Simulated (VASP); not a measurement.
# WS2 in VASP: further runs

WS2 is run at these levels: PBE+D3(BJ); tasks: single point.

Program: VASP 6.6.1. These are calculated values, not measurements. Logs are shortened: lines on timing, memory, paths and dates and some standing lists are left out, and cuts for length are marked.

## Step 1: The cell of the first run

The cell holds a slab with vacuum, 3 atoms: a = 3.160 Å, b = 3.160 Å, c = 18.652 Å, α = 90.00°, β = 90.00°, γ = 120.00°.

## Step 2: Single point, PBE+D3(BJ)

The input, INCAR:

```
SYSTEM = WS2
PREC = Accurate ; ENCUT = 400
EDIFF = 1E-6 ; ISMEAR = 0
SIGMA = 0.05 ; LREAL = .False.
LASPH = .True. ; NELM = 120
ALGO = Normal ; ISIF = 2
LWAVE = .False. ; LCHARG = .True.
LDIPOL = .True. ; IDIPOL = 3
DIPOL = 0.5 0.5 0.299 ; GGA = PE
IVDW = 12 ; LELF = .True.
LVHAR = .True. ; LVACPOTAV = .True.
NBANDS = 20 ; GGA_COMPAT = .False.
NELMDL = -8
```

The input, KPOINTS:

```
Automatic mesh
0
Gamma
  9 9 1
  0 0 0
```

The input, POSCAR:

```
WS2
1.0
    3.1595943651      0.0000000000      0.0000000000
   -1.5797971825      2.7362889858      0.0000000000
    0.0000000000      0.0000000000     18.6518813475
W S
1 2
Direct
    0.0000000000      0.0000000000      0.2989478954
    0.3333333333      0.6666666667      0.3834402125
    0.3333333333      0.6666666667      0.2144555783
```

Potentials or basis: VASP PAW PBE potentials, release 64 (W_sv, S).

On the command line:

```sh
$ cat potpaw_PBE.64/W_sv/POTCAR potpaw_PBE.64/S/POTCAR > POTCAR
$ mpirun -np 1 vasp_std > vasp.out
```

OUTCAR:

```text
SYSTEM = WS2
   PREC = Accurate
   ENCUT = 400
   EDIFF = 1E-6
   ISMEAR = 0
   LREAL = .False.
   LASPH = .True.
   NELM = 120
   ISIF = 2
   GGA = PE
   IVDW = 12
   NELMDL = -8
 IVDW          = 12

 ion  position               nearest neighbor table
   1  0.000  0.000  0.299-   2 2.41   3 2.41   2 2.41   3 2.41   2 2.41   3 2.41
   2  0.333  0.667  0.383-   1 2.41   1 2.41   1 2.41
   3  0.333  0.667  0.214-   1 2.41   1 2.41   1 2.41

  LATTYP: Found a hexagonal cell.
 ALAT       =     3.1595943651
 C/A-ratio  =     5.9032518710

  Lattice vectors:

 A1 = (   3.1595943651,   0.0000000000,   0.0000000000)
 A2 = (  -1.5797971825,   2.7362889858,   0.0000000000)
 A3 = (   0.0000000000,   0.0000000000,  18.6518813475)

Analysis of symmetry for initial positions (statically):
=====================================================================
 Subroutine PRICEL returns:
 Original cell was already a primitive cell.

 Routine SETGRP: Setting up the symmetry group for a
 hexagonal supercell.

 Subroutine GETGRP returns: Found 12 space group operations
 (whereof  6 operations were pure point group operations)
 out of a pool of 24 trial point group operations.

The static configuration has the point symmetry C_3v.
 The point group associated with its full space group is D_3h.

Analysis of symmetry for dynamics (positions and initial velocities):
=====================================================================
 Subroutine PRICEL returns:
 Original cell was already a primitive cell.

 Routine SETGRP: Setting up the symmetry group for a
 hexagonal supercell.

 Subroutine GETGRP returns: Found 12 space group operations
 (whereof  6 operations were pure point group operations)
 out of a pool of 24 trial point group operations.

The dynamic configuration has the point symmetry C_3v.
 The point group associated with its full space group is D_3h.

 Subroutine INISYM returns: Found 12 space group operations
 (whereof  6 operations are pure point group operations),
 and found     1 'primitive' translations

----------------------------------------------------------------------------------------

                                     Primitive cell

  volume of cell :     161.2560

  direct lattice vectors                    reciprocal lattice vectors
     3.159594365  0.000000000  0.000000000     0.316496323  0.182729238  0.000000000
    -1.579797182  2.736288986  0.000000000     0.000000000  0.365458475  0.000000000
     0.000000000  0.000000000 18.651881348     0.000000000  0.000000000  0.053613895

  length of vectors
     3.159594365  3.159594365 18.651881348     0.365458475  0.365458475  0.053613895

  position of ions in fractional coordinates (direct lattice)
     0.000000000  0.000000000  0.298947895
     0.333333333  0.666666667  0.383440212
     0.333333333  0.666666667  0.214455578

  ion indices of the primitive-cell ions
   primitive index   ion index
                 1           1
                 2           2
                 3           3

----------------------------------------------------------------------------------------

 KPOINTS: Automatic mesh

Automatic generation of k-mesh.
 Grid dimensions read from file:
 generate k-points for:    9    9    1

 Generating k-lattice:

  Cartesian coordinates                     Fractional coordinates (reciprocal lattice)
     0.035166258  0.020303249  0.000000000     0.111111111  0.000000000  0.000000000
     0.000000000  0.040606497  0.000000000     0.000000000  0.111111111  0.000000000
     0.000000000  0.000000000  0.053613895     0.000000000  0.000000000  1.000000000

  Length of vectors
     0.040606497  0.040606497  0.053613895

  Shift w.r.t. Gamma in fractional coordinates (k-lattice)
     0.000000000  0.000000000  0.000000000

 Subroutine IBZKPT returns following result:
 ===========================================

 Found     12 irreducible k-points:

 Following reciprocal coordinates:
            Coordinates               Weight
  0.000000  0.000000  0.000000      1.000000
  0.111111  0.000000  0.000000      6.000000
  0.222222 -0.000000  0.000000      6.000000
  0.333333 -0.000000  0.000000      6.000000
  0.444444 -0.000000  0.000000      6.000000
  0.111111  0.111111  0.000000      6.000000
  0.222222  0.111111  0.000000     12.000000
  0.333333  0.111111  0.000000     12.000000
  0.444444  0.111111  0.000000      6.000000
  0.222222  0.222222  0.000000      6.000000
  0.333333  0.222222  0.000000     12.000000
  0.333333  0.333333  0.000000      2.000000
   k-points           NKPTS =     12   k-points in BZ     NKDIM =     12   number of bands    NBANDS=     20
   number of dos      NEDOS =    301   number of ions     NIONS =      3
   total plane-waves  NPLWV =  72576
   dimension x,y,z NGX =    24 NGY =   24 NGZ =  126
   dimension x,y,z NGXF=    48 NGYF=   48 NGZF=  252
   ions per type =               1   2
   NGX,Y,Z   is equivalent  to a cutoff of  12.63, 12.63, 11.23 a.u.
   NGXF,Y,Z  is equivalent  to a cutoff of  25.26, 25.26, 22.46 a.u.
 SYSTEM =  WS2
   PREC   = accura    normal or accurate (medium, high low for compatibility)
   ISTART =      0    job   : 0-new  1-cont  2-samecut
   ICHARG =      2    charge: 1-file 2-atom 10-const
   ISPIN  =      1    spin polarized calculation?
   LNONCOLLINEAR =      F non collinear calculations
   LSORBIT =      F    spin-orbit coupling
   LASPH  =      T    aspherical Exc in radial PAW
   ENCUT  =  400.0 eV  29.40 Ry    5.42 a.u.   5.15  5.15 30.42*2*pi/ulx,y,z
   NELM   =    120;   NELMIN=  2; NELMDL= -8     # of ELM steps
   EDIFF  = 0.1E-05   stopping-criterion for ELM
   LREAL  =      F    real-space projection
   EDIFFG = 0.1E-04   stopping-criterion for IOM
   NSW    =      0    number of steps for IOM
   IBRION =     -1    ionic relax: 0-MD 1-quasi-New 2-CG
   NFREE  =      0    steps in history (QN), initial steepest desc. (CG)
   ISIF   =      2    stress and relaxation
   ISYM   =      2    0-nonsym 1-usesym 2-fastsym
   POTIM  = 0.5000    time-step for ionic-motion
   TEBEG  =    0.0;   TEEND  =   0.0 temperature during run
   PSTRESS=    0.0 pullay stress
   NELECT =      26.0000    total number of electrons
   NUPDOWN=      -1.0000    fix difference up-down
   EMIN   =  10.00;   EMAX   =-10.00  energy-range for DOS
   EFERMI =   0.00;   METHOD = LEGACY
   ISMEAR =     0;   SIGMA  =   0.05  broadening in eV -4-tet -1-fermi 0-gaus
   EFERMI_NEDOS =   21; number of points for ismear=-14 and -15
   IALGO  =     38    algorithm
   IMIX   =      4    mixing-type and parameters
     AMIX     =   0.40;   BMIX     =  1.00
     AMIX_MAG =   1.60;   BMIX_MAG =  1.00
  volume/ion in A,a.u.               =      53.75       362.74
  Fermi-wavevector in a.u.,A,eV,Ry     =   0.891033  1.683809 10.802216  0.793940
  Thomas-Fermi vector in A             =   2.012801
   LORBIT       =      0    0 simple, 1 ext, 2 COOP (PROOUT), +10 PAW based schemes
   GGA     = PE    functional components
   LHFCALC =     F    Hartree Fock is set to
   AEXX    =    0.0000 exact exchange contribution
   IVDW    =    12    specifies the selected vdW correction
   LEPSILON=     F    determine dielectric tensor
   LRPA    =     F    only Hartree local field effects (RPA)
 non-spin polarized calculation
 Gauss-broadening in eV      SIGMA  =   0.05
  energy-cutoff  :      400.00
  volume of cell :      161.26
 maximum number of plane-waves:      2946
 NGX is ok and might be reduce to    24
   NGX = 11   NGY = 11   NGZ = 61

 dipolmoment           0.000000      0.000000      0.000037 electrons x Angstroem

 number of electron      25.9999996 magnetization

 dipolmoment           0.000000      0.000000     -0.000001 electrons x Angstroem

 Free energy of the ion-electron system (eV)
  ---------------------------------------------------
  ext. energy  EPLUGINS =         0.00000000
  ---------------------------------------------------
  free energy    TOTEN  =       -23.66529987 eV

  energy without entropy =      -23.66529987  energy(sigma->0) =      -23.66529987

 E-fermi :  -1.1263     XC(G=0):  -4.1658

 val. band max:       -1.5270257971   @ k =   0.3333   0.3333   0.0000
 cond. band min:       0.3953069236   @ k =   0.3333   0.3333   0.0000
 fundamental gap:      1.9223327207
 Fermi energy:        -1.1263414023

 k-point     1 :       0.0000    0.0000    0.0000
  band No.  band energies     occupation
      1     -75.5353      2.00000
      2     -39.7859      2.00000
      3     -39.6119      2.00000
      4     -39.6119      2.00000
      5     -16.3503      2.00000
      6     -14.7260      2.00000
[... 12 lines left out ...]
     19       3.8388      0.00000
     20       4.0929      0.00000

 k-point     2 :       0.1111    0.0000    0.0000
  band No.  band energies     occupation
      1     -75.5331      2.00000
      2     -39.7782      2.00000
      3     -39.6547      2.00000
      4     -39.6219      2.00000
      5     -16.1436      2.00000
      6     -14.6482      2.00000
[... 12 lines left out ...]
     19       4.0866      0.00000
     20       4.7239      0.00000

 k-point     3 :       0.2222   -0.0000    0.0000
  band No.  band energies     occupation
      1     -75.5276      2.00000
      2     -39.7616      2.00000
      3     -39.7586      2.00000
      4     -39.6469      2.00000
      5     -15.5795      2.00000
      6     -14.4375      2.00000
[... 12 lines left out ...]
     19       4.7793      0.00000
     20       5.5456      0.00000

 k-point     4 :       0.3333   -0.0000    0.0000
  band No.  band energies     occupation
      1     -75.5214      2.00000
      2     -39.8808      2.00000
      3     -39.7363      2.00000
      4     -39.6753      2.00000
      5     -14.8347      2.00000
      6     -14.1676      2.00000
[... 12 lines left out ...]
     19       5.6671      0.00000
     20       5.7657      0.00000

 k-point     5 :       0.4444   -0.0000    0.0000
  band No.  band energies     occupation
      1     -75.5173      2.00000
      2     -39.9574      2.00000
      3     -39.7217      2.00000
      4     -39.6937      2.00000
      5     -14.2488      2.00000
      6     -13.9680      2.00000
[... 12 lines left out ...]
     19       6.0590      0.00000
     20       6.2109      0.00000

 k-point     6 :       0.1111    0.1111    0.0000
  band No.  band energies     occupation
      1     -75.5293      2.00000
      2     -39.7646      2.00000
      3     -39.7257      2.00000
      4     -39.6432      2.00000
      5     -15.7574      2.00000
      6     -14.5032      2.00000
[... 12 lines left out ...]
     19       4.5642      0.00000
     20       5.3845      0.00000

 k-point     7 :       0.2222    0.1111    0.0000
  band No.  band energies     occupation
      1     -75.5234      2.00000
      2     -39.8299      2.00000
      3     -39.7436      2.00000
      4     -39.6786      2.00000
      5     -15.0957      2.00000
      6     -14.2570      2.00000
[... 12 lines left out ...]
     19       5.4263      0.00000
     20       6.1642      0.00000

 k-point     8 :       0.3333    0.1111    0.0000
  band No.  band energies     occupation
      1     -75.5182      2.00000
      2     -39.9196      2.00000
      3     -39.7252      2.00000
      4     -39.7101      2.00000
      5     -14.4053      2.00000
      6     -14.0086      2.00000
[... 12 lines left out ...]
     19       6.2135      0.00000
     20       6.3538      0.00000

 k-point     9 :       0.4444    0.1111    0.0000
  band No.  band energies     occupation
      1     -75.5162      2.00000
      2     -39.9546      2.00000
      3     -39.7226      2.00000
      4     -39.7178      2.00000
      5     -14.0879      2.00000
      6     -13.8995      2.00000
[... 12 lines left out ...]
     19       6.8246      0.00000
     20       7.0074      0.00000

 k-point    10 :       0.2222    0.2222    0.0000
  band No.  band energies     occupation
      1     -75.5186      2.00000
      2     -39.8875      2.00000
      3     -39.7343      2.00000
      4     -39.7265      2.00000
      5     -14.4693      2.00000
      6     -14.0199      2.00000
[... 12 lines left out ...]
     19       6.2846      0.00000
     20       6.4154      0.00000

 k-point    11 :       0.3333    0.2222    0.0000
  band No.  band energies     occupation
      1     -75.5155      2.00000
      2     -39.9150      2.00000
      3     -39.7803      2.00000
      4     -39.7153      2.00000
      5     -13.9976      2.00000
      6     -13.8400      2.00000
[... 12 lines left out ...]
     19       6.5480      0.00000
     20       7.4277      0.00000

 k-point    12 :       0.3333    0.3333    0.0000
  band No.  band energies     occupation
      1     -75.5144      2.00000
      2     -39.8778      2.00000
      3     -39.8435      2.00000
      4     -39.7115      2.00000
      5     -13.8295      2.00000
      6     -13.7638      2.00000
[... 12 lines left out ...]
     19       5.6304      0.00000
     20       7.8088      0.00000

------------------------ aborting loop because EDIFF is reached ----------------------------------------

 Edisp (eV)   -0.93137

 E8    (eV) :    -0.4184

  FORCE on cell =-STRESS in cart. coord.  units (eV):
  Direction    XX          YY          ZZ          XY          YZ          ZX
  --------------------------------------------------------------------------------------
  -------------------------------------------------------------------------------------
  Total      -0.01449    -0.01449    -0.01694    -0.00000    -0.00000    -0.00000
  in kB      -0.14400    -0.14400    -0.16832    -0.00000    -0.00000    -0.00000
  external pressure =       -0.15 kB  Pullay stress =        0.00 kB

 VOLUME and BASIS-vectors are now :
 -----------------------------------------------------------------------------
  energy-cutoff  :      400.00
  volume of cell :      161.26
      direct lattice vectors                 reciprocal lattice vectors
     3.159594365  0.000000000  0.000000000     0.316496323  0.182729238  0.000000000
    -1.579797182  2.736288986  0.000000000     0.000000000  0.365458475  0.000000000
     0.000000000  0.000000000 18.651881348     0.000000000  0.000000000  0.053613895

 POSITION                                       TOTAL-FORCE (eV/Angst)
 -----------------------------------------------------------------------------------
      0.00000      0.00000      5.57594         0.000000     -0.000000      0.000000
     -0.00000      1.82419      7.15188        -0.000000      0.000000      0.005969
     -0.00000      1.82419      4.00000         0.000000      0.000000     -0.005969
 -----------------------------------------------------------------------------------
    total drift:                                0.000000     -0.000000      0.000065

  FREE ENERGIE OF THE ION-ELECTRON SYSTEM (eV)
  ---------------------------------------------------
  free  energy   TOTEN  =       -24.5966741319 eV

  energy  without entropy=      -24.5966741319  energy(sigma->0) =      -24.59667413

 vacuum level on the upper side and lower side of the slab         4.126         4.126
```

It took 55 s on 1 thread of Intel Xeon Platinum 8259CL at 2.50GHz (Skylake/Cascade Lake), shared host; peak memory 0.24 GiB.

What came out:

| Property | Result |
| --- | --- |
| Free energy | -24.5967 eV |
| Largest force | 0.006 eV/Å |
| Band gap on the k mesh | 1.92 eV |
| Dispersion energy per atom | -0.310 eV |

Forces on the atoms (eV/Å):
```
W    0.000  0.000  0.000
S    0.000  0.000  0.006
S    0.000  0.000 -0.006
```

Caveat: spin-orbit coupling is left out, which moves the levels of the heavy elements.

## Step 3: Single point, PBE+D3(BJ)

This run uses another cell than the first one.

The input, INCAR:

```
SYSTEM = WS2
ALGO = Normal ; DIPOL = 0.5 0.5 0.255
EDIFF = 1E-6 ; ENCUT = 400
GGA = PE ; GGA_COMPAT = .FALSE.
IDIPOL = 3 ; ISIF = 2
ISMEAR = 0 ; IVDW = 12
LASPH = .TRUE. ; LCHARG = .FALSE.
LDIPOL = .TRUE. ; LREAL = .FALSE.
LWAVE = .FALSE. ; NBANDS = 20
NELM = 120 ; NELMDL = -8
PREC = Accurate ; SIGMA = 0.05
```

The input, KPOINTS:

```
k-points
0
G
  9 9 1
  0 0 0
```

The input, POSCAR:

```
WS2
1.0
    3.1595943651      0.0000000000      0.0000000000
   -1.5797971825      2.7362889858      0.0000000000
    0.0000000000      0.0000000000     23.8037626951
W S
1 2
Direct
    0.0000000000      0.0000000000      0.2552512706
    0.3333333333      0.6666666667      0.3214567985
    0.3333333333      0.6666666667      0.1890457428
```

Potentials or basis: VASP PAW PBE potentials, release 64 (W_sv, S).

On the command line:

```sh
$ cat potpaw_PBE.64/W_sv/POTCAR potpaw_PBE.64/S/POTCAR > POTCAR
$ mpirun -np 1 vasp_std > vasp.out
```

It took 65 s on 1 thread of Intel Xeon Platinum 8259CL at 2.50GHz (Skylake/Cascade Lake), shared host; peak memory 0.29 GiB.

The run converged. Its results:

| Property | Result |
| --- | --- |
| Free energy | -24.5950 eV |
| Largest force | 0.006 eV/Å |
| Band gap on the k mesh | 1.92 eV |
| Dispersion energy per atom | -0.310 eV |

Forces in eV/Å, atoms in the order of the input:
```
W    0.000  0.000  0.000
S    0.000  0.000  0.006
S    0.000  0.000 -0.006
```

Levels at points of the mesh, in eV from the valence-band top:
```
           k point  band 9  band 10  band 11  band 12  band 13  band 14  band 15  band 16  band 17  band 18
(0.00, 0.00, 0.00)   -2.81    -2.21    -1.57    -1.57    -0.14     2.94     2.94     3.07     3.07     5.01
```

Caveat: spin-orbit coupling is left out, which moves the levels of the heavy elements.
